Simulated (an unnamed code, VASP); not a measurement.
Al3B2N in VASP and in the unnamed code

The input INCAR:

```
ALGO = Normal
EDIFF = 1E-6
EDIFFG = -0.04
ENCUT = 600
GGA = PE
IBRION = 2
ISIF = 3
ISMEAR = 0
LASPH = True
LCHARG = False
LREAL = False
LWAVE = False
NELM = 60
NSW = 90
PREC = Accurate
SIGMA = 0.1
```

The input KPOINTS:

```
k-points
0
Gamma
  6 6 6
```

File POSCAR:

```
Al3B2N
1.0
    2.4030369300      1.3873940200      3.7838047200
   -2.4030369300      1.3873940200      3.7838047200
    0.0000000000     -2.7747880400      3.7838047200
Al B N
3 2 1
Direct
    0.0000000000      0.5000000000      0.0000000000
    0.5000000000      0.0000000000      0.0000000000
    0.0000000000      0.0000000000      0.5000000000
    0.6257190100      0.6257190100      0.6257190100
    0.3742809900      0.3742809900      0.3742809900
    0.0000000000      0.0000000000      0.0000000000
```

Input for the unnamed code:

```yaml
crystal:
  lattice:
    - [2.40303693, 1.38739402, 3.78380472]
    - [-2.40303693, 1.38739402, 3.78380472]
    - [0.0, -2.77478804, 3.78380472]
  atoms:
    - { symbol: Al, position: [0.0, 0.5, 0.0] }
    - { symbol: Al, position: [0.5, 0.0, 0.0] }
    - { symbol: Al, position: [0.0, 0.0, 0.5] }
    - { symbol: B, position: [0.62571901, 0.62571901, 0.62571901] }
    - { symbol: B, position: [0.37428099, 0.37428099, 0.37428099] }
    - { symbol: "N", position: [0.0, 0.0, 0.0] }
basis:
  ecutwfc: 420
kpoints:
  mp_grid: { grid: [6, 6, 6] }
hamiltonian:
  xc: pbe
scf:
  occupations: { method: gaussian, width: 0.1 }
  lower_state_search: "off"
output:
  forces: true
  stress: true
  eigenvalues: true
relax:
  adjacent_minimum: "off"
  f_tol: 0.04
  max_steps: 70
  cell: { stress_tol: 0.4 }
```

Change from the starting cell: species swapped into the Tb2Al3Fe type (R-3m, No. 166).

Alike in both runs: task relaxation of cell and atoms; functional PBE; k mesh 6 × 6 × 6; occupations gaussian, width 0.1 eV; no spin polarisation.

|  | VASP | unnamed code |
| --- | --- | --- |
| version | VASP 6.6.1 | unnamed code |
| potentials or method | VASP PAW PBE potentials, release 64 (Al, B, N), cutoff 600 eV | scalar-relativistic, plane waves, PAW |
| valence electrons in the cell | 20 | 20 |

|  | VASP | unnamed code | unnamed code less VASP |
| --- | --- | --- | --- |
| gap on the k mesh at the Fermi level, each at its own relaxed structure (eV) | none | none | - |
| relaxed volume (Å³/atom) | 10.72 | 10.73 | +0.010 |
| relaxed length of the cell vector where the two differ most in proportion (Å) | 4.018 | 4.019 | +0.0011 |

A gap of «none» marks a metal or a gap that the smearing closes.

Noted on VASP's run: the volume moved by over 15 %.

Time and hardware:

|  | VASP | unnamed code |
| --- | --- | --- |
| wall time | not given | 34 s |
| run on | 1 core | 1 thread |
| processor | Intel Xeon 8259CL | Arm Neoverse V2 |
| launch command | `mpirun -np 1 vasp_std > vasp.out` | `dft run input.yaml --threads 1 --pin off --max-ram 2560MiB --backend cpu --events-out ev --progress --plain --runs-dir out` |

Each run was timed once on a shared host, so it is rough. The unnamed code's time covers its whole relaxation, of 15 steps. The unnamed code was a development build.
